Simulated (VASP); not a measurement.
BeZn2Te3:

```
CELL_PARAMETERS angstrom
-2.08500 6.26000 2.95000
2.08500 -6.26000 2.95000
2.08500 6.26000 -2.95000
ATOMIC_POSITIONS crystal
Be 0.00000 0.00000 0.00000
Zn 0.33333 0.00000 0.33333
Zn 0.66667 0.00000 0.66667
Te 0.08333 0.25000 0.83333
Te 0.41667 0.25000 0.16667
Te 0.75000 0.25000 0.50000
```

- Program: VASP 6.6.1
- Task: relaxation of cell and atoms
- Functional: PBE
- Potentials or basis: VASP PAW PBE potentials, release 64 (Be, Zn, Te)
- Cutoff: 600 eV
- k mesh: 5 × 5 × 5
- Occupations: gaussian, width 0.2 eV
- Spin: no spin polarisation

At the start: pressure 3.8 GPa; volume 25.67 Å³/atom.

Problem. Where does the relaxation end?

Solution. Over 7 steps the energy falls by 64.1 meV/atom and the volume is 27.14 Å³/atom (+5.7 %); space group Imm2 (No. 44, to 0.1 Å) before and after.

Step by step:
| step | energy change (eV) | largest force (eV/Å) | pressure (GPa) | volume (Å³) |
| --- | --- | --- | --- | --- |
| 1 | 0.0000 | 1.4181 | 3.83 | 154.01 |
| 2 | -0.2761 | 0.6245 | -1.21 | 168.12 |
| 3 | -0.2761 | 0.6196 | -1.23 | 168.22 |
| 4 | -0.3517 | 0.3553 | -0.67 | 165.46 |
| 5 | -0.3830 | 0.1050 | 0.12 | 162.33 |
| 6 | -0.3830 | 0.1043 | 0.10 | 162.45 |
| 7 | -0.3846 | 0.0785 | -0.03 | 162.82 |

Final structure:
```
Be Zn Te
1.0
    -2.12572    6.36680    3.00754
     2.12572   -6.36680    3.00754
     2.12572    6.36680   -3.00754
Be Zn Te
1 2 3
Direct
  0.00053 0.00053 0.00000
  0.33474 0.00038 0.33435
  0.66603 0.00038 0.66565
  0.07875 0.23608 0.84267
  0.39341 0.23608 0.15733
  0.77656 0.27656 0.50000
```

Caveat: the relaxation stopped at a loose force limit of 0.08 eV/Å, so its end isn't a converged minimum.

Time and hardware: the PBE cell relaxation behind this (6 atoms in its input) needed 34 min on one MPI rank of virtual AMD Turin. Command: `mpirun -np 1 vasp_std > vasp.out`. The host was shared with other jobs.
